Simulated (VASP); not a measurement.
Crystal: Al2O3.

```
Al O
1.0
     3.01748    0.00000    0.00000
    -1.50874    2.61322    0.00000
     0.00000    0.00000    7.57464
Al O
2 3
Direct
  0.00000 0.00000 0.27795
  0.00000 0.00000 0.72205
  0.33333 0.66667 0.19945
  0.66667 0.33333 0.80055
  0.00000 0.00000 0.50000
```

| Quantity | Value |
| --- | --- |
| Program | VASP 6.6.1 |
| Task | relaxation of cell and atoms |
| Functional | PBEsol |
| Dispersion | D3(BJ) |
| Potentials or basis | VASP PAW PBE potentials, release 64 (Al, O) |
| Cutoff | 600 eV |
| k mesh | 12 × 12 × 4 |
| Occupations | gaussian, width 0.01 eV |
| Spin | no spin polarisation |

At the start: pressure -5.6 GPa; volume 11.95 Å³/atom.

Q: How do energy, volume and symmetry change on relaxing?

A: Over 18 steps the energy falls by 9.9 meV/atom and the volume is 11.15 Å³/atom (-6.6 %); space group P-3m1 (No. 164, to 0.1 Å) before and after.

The path:
```
step  energy change (eV)  largest force (eV/Å)  pressure (GPa)  volume (Å³)
   1              0.0000                0.1908           -5.57        59.73
   2             -0.0076                0.4062            5.41        56.21
   3             -0.0358                0.1669           -0.07        57.82
   4             -0.0348                0.3552           -0.17        57.61
   5             -0.0374                0.1440           -0.14        57.73
   6             -0.0388                0.0625           -0.06        57.60
   7             -0.0390                0.0788           -0.04        57.53
   8             -0.0399                0.0744           -0.08        57.44
   9             -0.0426                0.0594           -0.19        57.16
  10             -0.0466                0.0342           -0.46        56.62
  11             -0.0478                0.1053           -0.77        55.53
  12             -0.0486                0.0703           -0.60        56.01
  13             -0.0484                0.0562            0.95        55.42
  14             -0.0492                0.0317            0.09        55.74
  15             -0.0492                0.0647            0.00        55.74
  16             -0.0493                0.0048            0.07        55.74
  17             -0.0493                0.0006           -0.06        55.78
  18             -0.0493                0.0016           -0.01        55.76
```

Final structure:
```
Al O
1.0
     2.97508    0.00000    0.00000
    -1.48754    2.57650    0.00000
     0.00000    0.00000    7.27480
Al O
2 3
Direct
  0.00000 0.00000 0.27041
  0.00000 0.00000 0.72959
  0.33333 0.66667 0.18870
  0.66667 0.33333 0.81130
  0.00000 0.00000 0.50000
```

Caveat: the PAW data sets were made with another functional, which shifts forces and pressure a little.

Cost: a run of the PBEsol+D3(BJ) cell relaxation behind this (5 atoms in its input) took 7.7 min of wall time on one MPI rank of Intel Xeon Platinum 8259CL (Skylake/Cascade Lake). The command was `mpirun -np 1 vasp_std > vasp.out`. The host was shared with other jobs, which can slow a run.
